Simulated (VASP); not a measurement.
# TmB3Au (P6_3/mmc) in VASP: a series of runs

TmB3Au is run at these levels: PBE; tasks: single point.

Everything below comes from runs of VASP 6.6.1. Logs are shortened: lines on timing, memory, paths and dates and some standing lists are left out, and cuts for length are marked.

### 1 The cell of the first run

The structure is hexagonal, space group P6_3/mmc (No. 194). The conventional cell has a = 5.155 Å, b = 5.155 Å, c = 5.571 Å, α = 90.00°, β = 90.00°, γ = 120.00°. Within 3.5 Å of Tm (site symmetry -6m2) lie 12 B at 2.63 to 2.95 Å and 6 Au at 3.29 Å. Within 2.2 Å of B (site symmetry mm2) lie 2 B at 1.68 Å. Within 3.3 Å of Au (site symmetry -3m) lie 6 B at 2.44 Å and 2 Au at 2.79 Å and 6 Tm at 3.29 Å.

### 2 Single point, PBE (12.82 Å³/atom)

File INCAR:

```
SYSTEM = TmB3Au
PREC = Accurate
ENCUT = 500
EDIFF = 1E-6
ISMEAR = 0
SIGMA = 0.1
LREAL = .False.
LASPH = .True.
NELM = 200
ALGO = Normal
ISIF = 2
LWAVE = .False.
LCHARG = .True.
GGA = PE
LELF = .True.
LVHAR = .True.
NBANDS = 40
GGA_COMPAT = .False.
LMAXMIX = 6
```

File KPOINTS:

```
regular mesh
0
Gamma
  6 6 6
  0 0 0
```

File POSCAR:

```
TmB3Au
1.0
    5.1545742568      0.0000000000      0.0000000000
   -2.5772871284      4.4639922521      0.0000000000
    0.0000000000      0.0000000000      5.5710680959
Tm B Au
2 6 2
Direct
    0.3333333333      0.6666666667      0.7500000000
    0.6666666667      0.3333333333      0.2500000000
    0.2247082722      0.7752917278      0.2500000000
    0.4494165445      0.2247082722      0.7500000000
    0.2247082722      0.4494165445      0.2500000000
    0.7752917278      0.2247082722      0.7500000000
    0.5505834555      0.7752917278      0.2500000000
    0.7752917278      0.5505834555      0.7500000000
    0.0000000000      0.0000000000      0.0000000000
    0.0000000000      0.0000000000      0.5000000000
```

Potentials or basis: VASP PAW PBE potentials, release 64 (Tm_3, B, Au), 4f in core.

Launch:

```bash
> cat potpaw_PBE.64/Tm_3/POTCAR potpaw_PBE.64/B/POTCAR potpaw_PBE.64/Au/POTCAR > POTCAR
> mpirun -np 1 vasp_std > vasp.out
```

OUTCAR:

```text
SYSTEM = TmB3Au
   PREC = Accurate
   ENCUT = 500
   EDIFF = 1E-6
   ISMEAR = 0
   LREAL = .False.
   LASPH = .True.
   NELM = 200
   ISIF = 2
   GGA = PE

 ion  position               nearest neighbor table
   1  0.333  0.667  0.750-   8 2.63   4 2.63   6 2.63   6 2.63   8 2.63   4 2.63   3 2.95   3 2.95
                             7 2.95   7 2.95   5 2.95   5 2.95  10 3.29   9 3.29   9 3.29  10 3.29
   2  0.667  0.333  0.250-   5 2.63   7 2.63   3 2.63   3 2.63   5 2.63   7 2.63   6 2.95   6 2.95
                             4 2.95   4 2.95   8 2.95   8 2.95  10 3.29   9 3.29   9 3.29  10 3.29
   3  0.225  0.775  0.250-   7 1.68   5 1.68   9 2.44  10 2.44   2 2.63   2 2.63   1 2.95   1 2.95

   4  0.449  0.225  0.750-   6 1.68   8 1.68   9 2.44  10 2.44   1 2.63   1 2.63   2 2.95   2 2.95

   5  0.225  0.449  0.250-   3 1.68   7 1.68   9 2.44  10 2.44   2 2.63   2 2.63   1 2.95   1 2.95

   6  0.775  0.225  0.750-   4 1.68   8 1.68   9 2.44  10 2.44   1 2.63   1 2.63   2 2.95   2 2.95

   7  0.551  0.775  0.250-   3 1.68   5 1.68   9 2.44  10 2.44   2 2.63   2 2.63   1 2.95   1 2.95

   8  0.775  0.551  0.750-   4 1.68   6 1.68   9 2.44  10 2.44   1 2.63   1 2.63   2 2.95   2 2.95

   9  0.000  0.000  0.000-   3 2.44   6 2.44   4 2.44   7 2.44   5 2.44   8 2.44  10 2.79  10 2.79
                             1 3.29   2 3.29   2 3.29   1 3.29   2 3.29   1 3.29
  10  0.000  0.000  0.500-   3 2.44   6 2.44   4 2.44   7 2.44   5 2.44   8 2.44   9 2.79   9 2.79
                             1 3.29   2 3.29   2 3.29   1 3.29   2 3.29   1 3.29

  LATTYP: Found a hexagonal cell.
 ALAT       =     5.1545742568
 C/A-ratio  =     1.0808008224

  Lattice vectors:

 A1 = (   5.1545742568,   0.0000000000,   0.0000000000)
 A2 = (  -2.5772871284,   4.4639922521,   0.0000000000)
 A3 = (   0.0000000000,   0.0000000000,   5.5710680959)

Analysis of symmetry for initial positions (statically):
=====================================================================
 Subroutine PRICEL returns:
 Original cell was already a primitive cell.

 Routine SETGRP: Setting up the symmetry group for a
 hexagonal supercell.

 Subroutine GETGRP returns: Found 24 space group operations
 (whereof 12 operations were pure point group operations)
 out of a pool of 24 trial point group operations.

The static configuration has the point symmetry D_3d.
 The point group associated with its full space group is D_6h.

Analysis of symmetry for dynamics (positions and initial velocities):
=====================================================================
 Subroutine PRICEL returns:
 Original cell was already a primitive cell.

 Routine SETGRP: Setting up the symmetry group for a
 hexagonal supercell.

 Subroutine GETGRP returns: Found 24 space group operations
 (whereof 12 operations were pure point group operations)
[... 135 lines left out ...]
   EFERMI_NEDOS =   21; number of points for ismear=-14 and -15
   IALGO  =     38    algorithm
   IMIX   =      4    mixing-type and parameters
     AMIX     =   0.40;   BMIX     =  1.00
     AMIX_MAG =   1.60;   BMIX_MAG =  1.00
  volume/ion in A,a.u.               =      12.82        86.51
  Fermi-wavevector in a.u.,A,eV,Ry     =   1.256799  2.375006 21.491007  1.579544
  Thomas-Fermi vector in A             =   2.390490
   LORBIT       =      0    0 simple, 1 ext, 2 COOP (PROOUT), +10 PAW based schemes
   GGA     = PE    functional components
   LHFCALC =     F    Hartree Fock is set to
   AEXX    =    0.0000 exact exchange contribution
   IVDW    =     0    specifies the selected vdW correction
   LEPSILON=     F    determine dielectric tensor
   LRPA    =     F    only Hartree local field effects (RPA)
 non-spin polarized calculation
 Gauss-broadening in eV      SIGMA  =   0.10
  energy-cutoff  :      500.00
  volume of cell :      128.19
 maximum number of plane-waves:      3284
 NGX is ok and might be reduce to    40

 number of electron      58.0000001 magnetization

 Free energy of the ion-electron system (eV)
  ---------------------------------------------------
  ext. energy  EPLUGINS =         0.00000000
  ---------------------------------------------------
  free energy    TOTEN  =       -57.71232501 eV

  energy without entropy =      -57.69994500  energy(sigma->0) =      -57.70613500

 E-fermi :   6.0158     XC(G=0): -11.6284

 val. band max:        6.0105702770   @ k =   0.1667   0.1667   0.3333
 cond. band min:       6.0498389719   @ k =   0.1667   0.1667   0.3333
 fundamental gap:      0.0392686950
 Fermi energy:         6.0157890614

 k-point     1 :       0.0000    0.0000    0.0000
  band No.  band energies     occupation
      1     -18.8421      2.00000
      2     -18.7441      2.00000
      3     -18.7239      2.00000
      4     -18.7239      2.00000
      5     -18.6725      2.00000
      6     -18.6725      2.00000
[... 1021 lines left out ...]
     39      11.5495      0.00000
     40      11.5506      0.00000

 [... further k-points ...]

------------------------ aborting loop because EDIFF is reached ----------------------------------------

  FORCE on cell =-STRESS in cart. coord.  units (eV):
  Direction    XX          YY          ZZ          XY          YZ          ZX
  --------------------------------------------------------------------------------------
  -------------------------------------------------------------------------------------
  Total       -5.9899952     -5.9899952     -6.6020461     -0.0000000      0.0000000      0.0000000
  in kB      -74.8656078    -74.8656078    -82.5152912     -0.0000000      0.0000000      0.0000000
  external PRESSURE =     -77.4155023 kB  Pullay stress =       0.0000000 kB

 VOLUME and BASIS-vectors are now :
 -----------------------------------------------------------------------------
  energy-cutoff  :      500.00
  volume of cell :      128.19
      direct lattice vectors                 reciprocal lattice vectors
     5.154574257  0.000000000  0.000000000     0.194002443  0.112007363  0.000000000
    -2.577287128  4.463992252  0.000000000     0.000000000  0.224014726  0.000000000
     0.000000000  0.000000000  5.571068096     0.000000000  0.000000000  0.179498793

 POSITION                                       TOTAL-FORCE (eV/Angst)
 -----------------------------------------------------------------------------------
     -0.00000      2.97599      4.17830         0.000000      0.000000     -0.000000
      2.57729      1.48800      1.39277         0.000000      0.000000     -0.000000
     -0.83987      3.46090      1.39277        -0.012905      0.007451      0.000000
      1.73741      1.00310      4.17830        -0.012905     -0.007451     -0.000000
     -0.00000      2.00619      1.39277         0.000000     -0.014901     -0.000000
      3.41716      1.00310      4.17830         0.012905     -0.007451      0.000000
      0.83987      3.46090      1.39277         0.012905      0.007451     -0.000000
      2.57729      2.45780      4.17830        -0.000000      0.014901      0.000000
      0.00000      0.00000      0.00000         0.000000      0.000000     -0.000000
      0.00000      0.00000      2.78553         0.000000      0.000000     -0.000000
 -----------------------------------------------------------------------------------
    total drift:                                0.000000     -0.000000      0.000000

  FREE ENERGIE OF THE ION-ELECTRON SYSTEM (eV)
  ---------------------------------------------------
  free  energy   TOTEN  =       -57.7123250058 eV

  energy  without entropy=      -57.6999450035  energy(sigma->0) =      -57.70613500
```

OSZICAR:

```text
N       E                     dE             d eps       ncg     rms          rms(c)
DAV:   1     0.473423090539E+03    0.47342E+03   -0.23045E+04  2240   0.136E+03
DAV:   2    -0.565930484345E+01   -0.47908E+03   -0.45979E+03  2248   0.444E+02
DAV:   3    -0.694313666961E+02   -0.63772E+02   -0.60780E+02  3776   0.116E+02
DAV:   4    -0.720186046934E+02   -0.25872E+01   -0.25606E+01  3552   0.243E+01
DAV:   5    -0.720465362215E+02   -0.27932E-01   -0.27873E-01  3192   0.286E+00    0.407E+01
DAV:   6    -0.604776511723E+02    0.11569E+02   -0.12218E+02  2424   0.599E+01    0.379E+01
DAV:   7    -0.579796733708E+02    0.24980E+01   -0.21655E+01  3072   0.289E+01    0.165E+01
DAV:   8    -0.577488832767E+02    0.23079E+00   -0.30803E+00  2864   0.107E+01    0.969E+00
DAV:   9    -0.577155587208E+02    0.33325E-01   -0.39406E-01  2944   0.433E+00    0.126E+00
DAV:  10    -0.577132110803E+02    0.23476E-02   -0.41578E-02  3208   0.123E+00    0.438E-01
DAV:  11    -0.577123792684E+02    0.83181E-03   -0.59943E-03  3200   0.462E-01    0.168E-01
DAV:  12    -0.577123391191E+02    0.40149E-04   -0.10011E-03  3312   0.168E-01    0.136E-01
DAV:  13    -0.577123274610E+02    0.11658E-04   -0.70454E-05  3576   0.439E-02    0.451E-02
DAV:  14    -0.577123251033E+02    0.23577E-05   -0.17847E-05  3456   0.187E-02    0.110E-02
DAV:  15    -0.577123250058E+02    0.97445E-07   -0.13525E-06  1880   0.652E-03
   1 F= -.57712325E+02 E0= -.57706135E+02  d E =-.123800E-01
```

stdout:

```text
POSCAR found type information on POSCAR TmB Au
 POSCAR found :  3 types and      10 ions
 scaLAPACK will be used
 LDA part: xc-table for (Slater+PW92), standard interpolation
 POSCAR, INCAR and KPOINTS ok, starting setup
 FFT: planning ... GRIDC
 FFT: planning ... GRID_SOFT
 FFT: planning ... GRID
 WAVECAR not read
 entering main loop
```

Run time: 2.2 min. Hardware: 1 thread of Intel Xeon Platinum 8559C (Emerald Rapids), shared host; peak memory 0.32 GiB.

What came out:

| Quantity | Value |
| --- | --- |
| Free energy | -57.7123 eV |
| Pressure | -7.7 GPa |
| Largest force | 0.015 eV/Å |
| Band gap on the k mesh | zero (bands 29 and 30 overlap by 2.11 eV) |

Forces in eV/Å, atoms in the order of the input:
```
Tm   0.000  0.000  0.000
Tm   0.000  0.000  0.000
B   -0.013  0.007  0.000
B   -0.013 -0.007  0.000
B    0.000 -0.015  0.000
B    0.013 -0.007  0.000
B    0.013  0.007  0.000
B    0.000  0.015  0.000
Au   0.000  0.000  0.000
Au   0.000  0.000  0.000
```

Levels at points of the mesh, in eV from the Fermi level:
| k point | band 27 | band 28 | band 29 | band 30 | band 31 | band 32 |
| --- | --- | --- | --- | --- | --- | --- |
| (0.00, 0.00, 0.00) | -1.23 | -1.16 | 0.45 | 0.45 | 1.28 | 1.28 |
| (0.50, 0.00, 0.00) | -1.51 | -1.46 | -1.01 | 0.32 | 1.65 | 2.81 |
| (0.00, 0.00, 0.50) | -0.62 | -0.62 | -0.62 | -0.62 | 3.38 | 3.38 |
| (0.50, 0.00, 0.50) | -0.55 | -0.55 | 0.15 | 0.15 | 2.31 | 2.31 |

Caveat: the cell stands under tension; spin-orbit coupling is left out, which moves the levels of the heavy elements; the 4f electrons are frozen in the core, so they carry no moment and show no levels.

### 3 Single point, PBE (13.30 Å³/atom)

This run uses another cell than the first one, of 13.30 Å³/atom.

File INCAR:

```
SYSTEM = TmB3Au
ALGO = Normal
EDIFF = 1E-6
ENCUT = 500
GGA = PE
GGA_COMPAT = .FALSE.
ISIF = 2
ISMEAR = 0
LASPH = .TRUE.
LCHARG = .TRUE.
LELF = .TRUE.
LMAXMIX = 6
LREAL = .FALSE.
LVHAR = .TRUE.
LWAVE = .FALSE.
NBANDS = 40
NELM = 200
PREC = Accurate
SIGMA = 0.1
```

File KPOINTS:

```
k-points
0
G
  6 6 6
  0 0 0
```

File POSCAR:

```
TmB3Au
1.0
    5.2061485830      0.0000000000      0.0000000000
   -2.6030742915      4.5086569287      0.0000000000
    0.0000000000      0.0000000000      5.6673204570
Tm B Au
2 6 2
Direct
    0.3333333333      0.6666666667      0.7500000000
    0.6666666667      0.3333333333      0.2500000000
    0.2254219807      0.7745780193      0.2500000000
    0.4508439614      0.2254219807      0.7500000000
    0.2254219807      0.4508439614      0.2500000000
    0.7745780193      0.2254219807      0.7500000000
    0.5491560386      0.7745780193      0.2500000000
    0.7745780193      0.5491560386      0.7500000000
    0.0000000000      0.0000000000      0.0000000000
    0.0000000000      0.0000000000      0.5000000000
```

Potentials or basis: VASP PAW PBE potentials, release 64 (Tm_3, B, Au), 4f in core.

Launch:

```bash
> cat potpaw_PBE.64/Tm_3/POTCAR potpaw_PBE.64/B/POTCAR potpaw_PBE.64/Au/POTCAR > POTCAR
> mpirun -np 1 vasp_std > vasp.out
```

Wall time 2.4 min (1 thread of Intel Xeon Platinum 8559C (Emerald Rapids), shared host); peak memory 0.32 GiB.

Results (log left out):

- Free energy: -57.4145 eV
- Pressure: -11.7 GPa
- Largest force: 0.014 eV/Å
- Band gap on the k mesh: zero (bands 29 and 30 overlap by 2.01 eV)

Forces on the atoms (eV/Å):
```
Tm   0.000  0.000  0.000
Tm   0.000  0.000  0.000
B   -0.012  0.007  0.000
B   -0.012 -0.007  0.000
B    0.000 -0.014  0.000
B    0.012 -0.007  0.000
B    0.012  0.007  0.000
B    0.000  0.014  0.000
Au   0.000  0.000  0.000
Au   0.000  0.000  0.000
```

Stress tensor (GPa, compression positive):
```
-11.50   0.00   0.00
  0.00 -11.50   0.00
  0.00   0.00 -12.19
```

Levels at points of the mesh, in eV from the Fermi level:
| k point | band 26 | band 27 | band 28 | band 29 | band 30 | band 31 | band 32 | band 33 |
| --- | --- | --- | --- | --- | --- | --- | --- | --- |
| (0.00, 0.00, 0.00) | -1.21 | -1.21 | -1.17 | 0.56 | 0.56 | 1.31 | 1.31 | 2.61 |
| (0.50, 0.00, 0.00) | -1.59 | -1.55 | -1.31 | -0.97 | 0.24 | 1.51 | 2.65 | 3.25 |
| (0.00, 0.00, 0.50) | -2.17 | -0.59 | -0.59 | -0.59 | -0.59 | 3.30 | 3.30 | 3.30 |
| (0.50, 0.00, 0.50) | -2.30 | -0.49 | -0.49 | 0.11 | 0.11 | 2.23 | 2.23 | 2.99 |

Caveat: the cell stands under tension; spin-orbit coupling is left out, which moves the levels of the heavy elements; the 4f electrons are frozen in the core, so they carry no moment and show no levels.

The gap in the log of VASP goes by the Fermi energy; the results here count the filled bands.